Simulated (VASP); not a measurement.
A run of VASP 6.6.1:

Contents of POSCAR:

```
Rh
1.0
    2.7309790400      0.0000000000      0.0000000000
   -1.3654895200      2.3650972300      0.0000000000
    0.0000000000      0.0000000000      4.4284890000
Rh
2
Direct
    0.6666666667      0.3333333333      0.7500000000
    0.3333333333      0.6666666667      0.2500000000
```

Contents of INCAR.step1:

```
PREC = Accurate
ENCUT = 550
ISMEAR = 1
SIGMA = 0.15
LREAL = False
LASPH = True
NELM = 120
NBANDS = 22
GGA = PE
ALGO = Normal
EDIFF = 1E-5
LWAVE = True
LCHARG = False
GGA_COMPAT = False
```

Contents of INCAR.step2:

```
PREC = Accurate
ENCUT = 550
EDIFF = 1E-6
ISMEAR = 1
SIGMA = 0.15
LREAL = False
LASPH = True
NELM = 120
ALGO = Normal
ISIF = 2
LWAVE = False
LCHARG = False
METAGGA = R2SCAN
LMIXTAU = True
NBANDS = 22
ISTART = 1
GGA_COMPAT = False
```

KPOINTS

```
Automatic mesh
0
Gamma
  3 3 2
```

Potentials or basis: VASP PAW PBE potentials, release 64 (Rh_pv).

The run is started by

```console
$ cat potpaw_PBE.64/Rh_pv/POTCAR > POTCAR
$ cp INCAR.step1 INCAR
$ mpirun -np 1 vasp_std > vasp.out
$ cp INCAR.step2 INCAR
$ mpirun -np 1 vasp_std > vasp.out
```

Hardware: 1 thread of Intel Xeon 8259CL, on a shared host.

Q: Estimate the wall time of this run.

A: Wall time 34 s on 1 thread of Intel Xeon 8259CL, with other jobs on the host, peak memory 0.16 GiB. Counts: k points 6.
